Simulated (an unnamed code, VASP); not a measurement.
## Si3Ge: VASP beside the unnamed code

```
Si Ge
1.0
     2.84122   -4.01809    0.00000
     2.84122    4.01809    0.00000
     0.00000    0.00000    2.84122
Si Ge
3 1
Direct
  0.00000 0.50000 0.00000
  0.50000 0.00000 0.00000
  0.50000 0.50000 0.50000
  0.00000 0.00000 0.50000
```

Alike in both runs: task relaxation of cell and atoms; functional PBE; k mesh 10 × 10 × 16; occupations gaussian, width 0.1 eV; no spin polarisation.

|  | VASP | unnamed code |
| --- | --- | --- |
| version | VASP 6.6.1 | unnamed code |
| potentials or method | VASP PAW PBE potentials, release 64 (Si, Ge_d) | scalar-relativistic, plane waves, PAW |
| plane-wave cutoff (eV) | 500 | 420 |
| valence electrons in the cell | 26 | 26 |

|  | VASP | unnamed code | unnamed code less VASP |
| --- | --- | --- | --- |
| gap on the k mesh at the Fermi level, each at its own relaxed structure (eV) | none | none | - |
| relaxed volume (Å³/atom) | 16.08 | 16.03 | -0.050 |
| relaxed length of the cell vector where the two differ most in proportion (Å) | 5.209 | 5.129 | -0.0797 |

A gap of «none» marks a metal or a gap that the smearing closes.

Noted on VASP's run: too few bands were computed for a metal, which touches its energy and stress.

How long it took:

|  | VASP | unnamed code |
| --- | --- | --- |
| wall time | not given | 5.7 min |
| run on | 1 core | 1 thread |
| processor | Intel Xeon Platinum 8375C (Ice Lake) | Intel Xeon at 2.7 GHz |
| launch command | `mpirun -np 1 vasp_std > vasp.out` | `dft run input.yaml --threads 1 --pin off --max-ram 2560MiB --backend cpu --events-out ev --progress --plain --runs-dir out` |

Each time is that of a single run on a shared host, so it is rough. The unnamed code's time covers its whole relaxation, of 16 steps. The unnamed code was a development build. These times show the scale of the cost.
